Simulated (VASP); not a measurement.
# MgS (Fm-3m) in VASP: notebook

Runs on MgS. Level: PBE. Tasks: single point.

Everything below comes from runs of VASP 6.6.1. Logs are shortened: lines on timing, memory, paths and dates and some standing lists are left out, and cuts for length are marked.

## 1. The cell of the first run

It takes space group Fm-3m (No. 225, cubic). The conventional cell has a = 5.203 Å, b = 5.203 Å, c = 5.203 Å, α = 90.00°, β = 90.00°, γ = 90.00°. S (site symmetry m-3m) has 6 Mg at 2.60 Å within 3.4 Å. Within 3.4 Å of Mg (site symmetry m-3m) lie 6 S at 2.60 Å.

## 2. Single point, PBE

POSCAR

```
MgS
1.0
    0.0000000000      2.6016500000      2.6016500000
    2.6016500000      0.0000000000      2.6016500000
    2.6016500000      2.6016500000      0.0000000000
S Mg
1 1
Direct
    0.5000000000      0.5000000000      0.5000000000
    0.0000000000      0.0000000000      0.0000000000
```

INCAR.step1

```
GGA = PE
ISMEAR = 0
SIGMA = 0.03
LWAVE = F
LCHARG = T
NBANDS = 20
PREC = Accurate
LASPH = T
LREAL = F
ALGO = Normal
EDIFF = 1E-6
NELM = 120
GGA_COMPAT = F
ENCUT = 300
EFERMI = MIDGAP
```

KPOINTS.step1

```
k-points
0
Gamma
  7 7 7
```

INCAR.step2

```
GGA = PE
ISMEAR = -5
LWAVE = F
LCHARG = F
NBANDS = 20
PREC = Accurate
LASPH = T
LREAL = F
ALGO = Normal
EDIFF = 1E-6
NELM = 120
GGA_COMPAT = F
ENCUT = 300
EFERMI = MIDGAP
NEDOS = 2001
LORBIT = 11
EMIN = -11.7763
EMAX = 13.2237
ICHARG = 11
```

KPOINTS.step2

```
Automatic mesh
0
Gamma
  12 12 12
  0 0 0
```

Potentials or basis: VASP PAW PBE potentials, release 64 (S, Mg).

Launch:

```bash
$ cat potpaw_PBE.64/S/POTCAR potpaw_PBE.64/Mg/POTCAR > POTCAR
$ cp INCAR.step1 INCAR
$ cp KPOINTS.step1 KPOINTS
$ mpirun -np 1 vasp_std > vasp.out
$ cp INCAR.step2 INCAR
$ cp KPOINTS.step2 KPOINTS
$ mpirun -np 1 vasp_std > vasp.out
```

OUTCAR:

```text
GGA = PE
   ISMEAR = -5
   PREC = Accurate
   LASPH = T
   LREAL = F
   EDIFF = 1E-6
   NELM = 120
   ENCUT = 300
   EFERMI = MIDGAP
   LORBIT = 11
   EMIN = -11.7763
   ICHARG = 11

 Found     72 irreducible k-points:

 Following reciprocal coordinates:
            Coordinates               Weight
  0.000000  0.000000  0.000000      1.000000
  0.083333  0.000000  0.000000      8.000000
  0.166667  0.000000  0.000000      8.000000
  0.250000  0.000000  0.000000      8.000000
  0.333333  0.000000  0.000000      8.000000
  0.416667  0.000000  0.000000      8.000000
   k-points           NKPTS =     72   k-points in BZ     NKDIM =     72   number of bands    NBANDS=     20
   number of dos      NEDOS =   2001   number of ions     NIONS =      2
   total plane-waves  NPLWV =  13824
   dimension x,y,z NGX =    24 NGY =   24 NGZ =   24
   dimension x,y,z NGXF=    48 NGYF=   48 NGZF=   48
   ions per type =               1   1
   NGX,Y,Z   is equivalent  to a cutoff of  10.84, 10.84, 10.84 a.u.
   NGXF,Y,Z  is equivalent  to a cutoff of  21.69, 21.69, 21.69 a.u.
 SYSTEM =  unknown system
   PREC   = accura    normal or accurate (medium, high low for compatibility)
   ISTART =      0    job   : 0-new  1-cont  2-samecut
   ICHARG =     11    charge: 1-file 2-atom 10-const
   ISPIN  =      1    spin polarized calculation?
   LNONCOLLINEAR =      F non collinear calculations
   LSORBIT =      F    spin-orbit coupling
   LASPH  =      T    aspherical Exc in radial PAW
   ENCUT  =  300.0 eV  22.05 Ry    4.70 a.u.   5.20  5.20  5.20*2*pi/ulx,y,z
   NELM   =    120;   NELMIN=  2; NELMDL=  0     # of ELM steps
   EDIFF  = 0.1E-05   stopping-criterion for ELM
   LREAL  =      F    real-space projection
   EDIFFG = 0.1E-04   stopping-criterion for IOM
   NSW    =      0    number of steps for IOM
   IBRION =     -1    ionic relax: 0-MD 1-quasi-New 2-CG
   NFREE  =      0    steps in history (QN), initial steepest desc. (CG)
   ISIF   =      2    stress and relaxation
   ISYM   =      2    0-nonsym 1-usesym 2-fastsym
   POTIM  = 0.5000    time-step for ionic-motion
   TEBEG  =    0.0;   TEEND  =   0.0 temperature during run

   SCALEE = 1.0000    scale energy and forces
   PSTRESS=    0.0 pullay stress
   NELECT =       8.0000    total number of electrons
   NUPDOWN=      -1.0000    fix difference up-down
   EMIN   = -11.78;   EMAX   = 13.22  energy-range for DOS
   EFERMI =   0.00;   METHOD = MIDGAP
   ISMEAR =    -5;   SIGMA  =   0.20  broadening in eV -4-tet -1-fermi 0-gaus
   EFERMI_NEDOS =   21; number of points for ismear=-14 and -15
   IALGO  =     38    algorithm
   IMIX   =      4    mixing-type and parameters
     AMIX     =   0.40;   BMIX     =  1.00
     AMIX_MAG =   1.60;   BMIX_MAG =  1.00
  volume/ion in A,a.u.               =      17.61       118.83
  Fermi-wavevector in a.u.,A,eV,Ry     =   0.998878  1.887606 13.575323  0.997758
  Thomas-Fermi vector in A             =   2.131131
   LORBIT       =     11    0 simple, 1 ext, 2 COOP (PROOUT), +10 PAW based schemes
   GGA     = PE    functional components
   LHFCALC =     F    Hartree Fock is set to
   AEXX    =    0.0000 exact exchange contribution
   IVDW    =     0    specifies the selected vdW correction
   LEPSILON=     F    determine dielectric tensor
   LRPA    =     F    only Hartree local field effects (RPA)

   CSHIFT  =0.1000    complex shift for real part using Kramers Kronig

   OMEGAMAX=  -1.0    maximum frequency
 non-spin polarized calculation
 Fermi weights with tetrahedron method with Bloechl corrections
  energy-cutoff  :      300.00
  volume of cell :       35.22
 maximum number of plane-waves:       432
 NGX is ok and might be reduce to    24

 number of electron       8.0000001 magnetization

 Free energy of the ion-electron system (eV)
  ---------------------------------------------------
  ext. energy  EPLUGINS =         0.00000000
  ---------------------------------------------------
  free energy    TOTEN  =        -8.49980824 eV

  energy without entropy =       -8.49980824  energy(sigma->0) =       -8.49980824

 E-fermi :   5.1168     XC(G=0):  -9.6875

 val. band max:        3.7273284530   @ k =   0.0000   0.0000   0.0000
 cond. band min:       6.5063071448   @ k =   0.5000   0.5000   0.0000
 fundamental gap:      2.7789786917
 Fermi energy:         5.1168177989

 k-point     1 :       0.0000    0.0000    0.0000
  band No.  band energies     occupation
      1      -8.9407      2.00000
      2       3.7273      2.00000
      3       3.7273      2.00000
      4       3.7273      2.00000
      5       7.4369      0.00000
      6      11.6927      0.00000
[... 8 lines left out ...]
     15      24.8611      0.00000
     16      30.3481      0.00000

 k-point     2 :       0.0833    0.0000    0.0000
  band No.  band energies     occupation
      1      -8.8728      2.00000
      2       3.1989      2.00000
      3       3.6804      2.00000
      4       3.6804      2.00000
      5       7.8726      0.00000
      6      11.4896      0.00000
[... 8 lines left out ...]
     15      25.2135      0.00000
     16      29.5442      0.00000

 k-point     3 :       0.1667    0.0000    0.0000
  band No.  band energies     occupation
      1      -8.6771      2.00000
      2       2.0995      2.00000
      3       3.5588      2.00000
      4       3.5588      2.00000
      5       8.5365      0.00000
      6      11.3939      0.00000
[... 8 lines left out ...]
     15      25.8894      0.00000
     16      27.7875      0.00000

 k-point     4 :       0.2500    0.0000    0.0000
  band No.  band energies     occupation
      1      -8.3812      2.00000
      2       0.9206      2.00000
      3       3.4064      2.00000
      4       3.4064      2.00000
      5       8.6888      0.00000
      6      11.5576      0.00000
[... 8 lines left out ...]
     15      25.0569      0.00000
     16      25.4663      0.00000

 k-point     5 :       0.3333    0.0000    0.0000
  band No.  band energies     occupation
      1      -8.0411      2.00000
      2      -0.1125      2.00000
      3       3.2668      2.00000
      4       3.2668      2.00000
      5       8.5127      0.00000
      6      11.0753      0.00000
[... 8 lines left out ...]
     15      23.3452      0.00000
     16      23.3452      0.00000

 k-point     6 :       0.4167    0.0000    0.0000
  band No.  band energies     occupation
      1      -7.7524      2.00000
      2      -0.8368      2.00000
      3       3.1717      2.00000
      4       3.1717      2.00000
      5       8.3414      0.00000
      6      10.7546      0.00000
[... 8 lines left out ...]
     15      25.1051      0.00000
     16      25.1051      0.00000

 [... further k-points ...]

 [bands above 16 left out]

------------------------ aborting loop because EDIFF is reached ----------------------------------------

  FORCE on cell =-STRESS in cart. coord.  units (eV):
  Direction    XX          YY          ZZ          XY          YZ          ZX
  --------------------------------------------------------------------------------------
  -------------------------------------------------------------------------------------
  Total        0.1490075      0.1490075      0.1490075      0.0000000     -0.0000000     -0.0000000
  in kB        6.7786316      6.7786316      6.7786316      0.0000000     -0.0000000     -0.0000000
  external PRESSURE =       6.7786316 kB  Pullay stress =       0.0000000 kB

 VOLUME and BASIS-vectors are now :
 -----------------------------------------------------------------------------
  energy-cutoff  :      300.00
  volume of cell :       35.22
      direct lattice vectors                 reciprocal lattice vectors
     0.000000000  2.601650000  2.601650000    -0.192185728  0.192185728  0.192185728
     2.601650000  0.000000000  2.601650000     0.192185728 -0.192185728  0.192185728
     2.601650000  2.601650000  0.000000000     0.192185728  0.192185728 -0.192185728

 POSITION                                       TOTAL-FORCE (eV/Angst)
 -----------------------------------------------------------------------------------
      2.60165      2.60165      2.60165        -0.000000      0.000000     -0.000000
      0.00000      0.00000      0.00000         0.000000     -0.000000      0.000000
 -----------------------------------------------------------------------------------
    total drift:                               -0.000000     -0.000000      0.000000

  FREE ENERGIE OF THE ION-ELECTRON SYSTEM (eV)
  ---------------------------------------------------
  free  energy   TOTEN  =        -8.4998082357 eV

  energy  without entropy=       -8.4998082357  energy(sigma->0) =       -8.49980824

 total charge

# of ion       s       p       d       tot
------------------------------------------
    1        1.314   2.507   0.000   3.821
    2        0.137   0.128   0.039   0.304
--------------------------------------------------
tot          1.450   2.635   0.039   4.125
```

Wall time 15 s (1 thread of AMD EPYC 7R13 (Zen 3), shared host); peak memory 0.11 GiB.

Results:

* Band gap on the k mesh: 2.78 eV (least direct gap 3.71 eV)
* Valence electrons inside the program's atomic spheres: S 3.82; Mg 0.30

Levels at points of the mesh, in eV from the valence-band top:
```csv
k point,band 2,band 3,band 4,band 5,band 6,band 7
"(0.00, 0.00, 0.00)",0.00,0.00,0.00,3.71,7.97,7.97
"(0.50, 0.00, 0.00)",-4.83,-0.59,-0.59,4.55,6.92,6.92
"(0.50, 0.50, 0.00)",-4.19,-1.68,-1.68,2.78,4.40,12.00
```

Caveat: the cutoff is under 1.25 times the usual one of these potentials, so pressure, stress and relaxed cells hold a basis-set (Pulay) error.

## 3. Single point, PBE

POSCAR is that of step 2.

INCAR.step1, as its differences from that of step 2:

```diff
@@ -13,3 +13,3 @@
 GGA_COMPAT = F
-ENCUT = 300
+ENCUT = 520
 EFERMI = MIDGAP
```

KPOINTS.step1 is that of step 2.

INCAR.step2

```
GGA = PE
ISMEAR = -5
LWAVE = F
LCHARG = F
NBANDS = 20
PREC = Accurate
LASPH = T
LREAL = F
ALGO = Normal
EDIFF = 1E-6
NELM = 120
GGA_COMPAT = F
ENCUT = 520
EFERMI = MIDGAP
NEDOS = 4001
LORBIT = 11
EMIN = -11.7799
EMAX = 13.2201
ICHARG = 11
```

KPOINTS.step2

```
Automatic mesh
0
Gamma
  27 27 27
  0 0 0
```

Potentials or basis: VASP PAW PBE potentials, release 64 (S, Mg).

Launch:

```bash
$ cat potpaw_PBE.64/S/POTCAR potpaw_PBE.64/Mg/POTCAR > POTCAR
$ cp INCAR.step1 INCAR
$ cp KPOINTS.step1 KPOINTS
$ mpirun -np 1 vasp_std > vasp.out
$ cp INCAR.step2 INCAR
$ cp KPOINTS.step2 KPOINTS
$ mpirun -np 1 vasp_std > vasp.out
```

Wall time 1.9 min (1 thread of AMD EPYC 7R13 (Zen 3), shared host); peak memory 0.38 GiB.

The run converged. Its results:

```yaml
Band_gap_on_the_k_mesh: 2.79 eV (least direct gap 3.71 eV)
Valence_electrons_inside_the_program's_atomic_spheres: S 3.82; Mg 0.30
```

Levels at points of the mesh, in eV from the valence-band top:
| k point | band 1 | band 2 | band 3 | band 4 | band 5 | band 6 | band 7 | band 8 | band 9 |
| --- | --- | --- | --- | --- | --- | --- | --- | --- | --- |
| (0.00, 0.00, 0.00) | -12.67 | 0.00 | 0.00 | 0.00 | 3.71 | 7.95 | 7.95 | 7.95 | 10.35 |

Caveat: an odd mesh through Γ misses points on the zone boundary, where band edges can lie.
